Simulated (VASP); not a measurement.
Wanted: the native input for a VASP 6.6.1 run.

| Quantity | Value |
| --- | --- |
| Task | single point |
| Functional | PBE |
| Dispersion | D4 |
| Potentials or basis | VASP PAW PBE potentials, release 64 (Pt, S) |
| Cutoff | 500 eV |
| k mesh | 8 × 8 × 6 |
| Occupations | gaussian, width 0.05 eV |
| Spin | no spin polarisation |
| Dipole correction | no |
| Further INCAR settings | ALGO = Normal; EDIFF = 1e-06; NBANDS = 18 |

The structure of PtS2 lies in POSCAR:

```
PtS2
1.0
    3.5842190479      0.0000000001      0.0000000000
   -1.7921095241      3.1040247482      0.0000000000
    0.0000000000      0.0000000000      4.9241272043
Pt S
1 2
Direct
    0.0000000000      0.0000000000      0.0000000000
    0.3333333333      0.6666666667      0.2466197559
    0.6666666667      0.3333333333      0.7533802441
```

The input as run:

INCAR

```
ALGO = Normal ; EDIFF = 1E-6
ENCUT = 500 ; GGA = PE
GGA_COMPAT = F ; ISIF = 2
ISMEAR = 0 ; IVDW = 13
LASPH = T ; LCHARG = T
LELF = T ; LREAL = F
LVHAR = T ; LWAVE = F
NBANDS = 18 ; NELM = 120
PREC = Accurate ; SIGMA = 0.05
```

KPOINTS

```
k-points
0
Gamma
  8 8 6
```

Potentials or basis: VASP PAW PBE potentials, release 64 (Pt, S).

The run is started by

```console
$ cat potpaw_PBE.64/Pt/POTCAR potpaw_PBE.64/S/POTCAR > POTCAR
$ mpirun -np 1 vasp_std > vasp.out
```

It gave:

* Pressure: -1.8 GPa
* Largest force: 0.045 eV/Å
* Band gap on the k mesh: 0.49 eV (least direct gap 0.92 eV)
* Dispersion energy per atom: -0.440 eV

Caveat: spin-orbit coupling is left out, which moves the levels of the heavy elements.

Run time: 22 s on 1 thread of Intel Xeon 8481C, with other jobs on the host, peak memory 0.2 GiB.
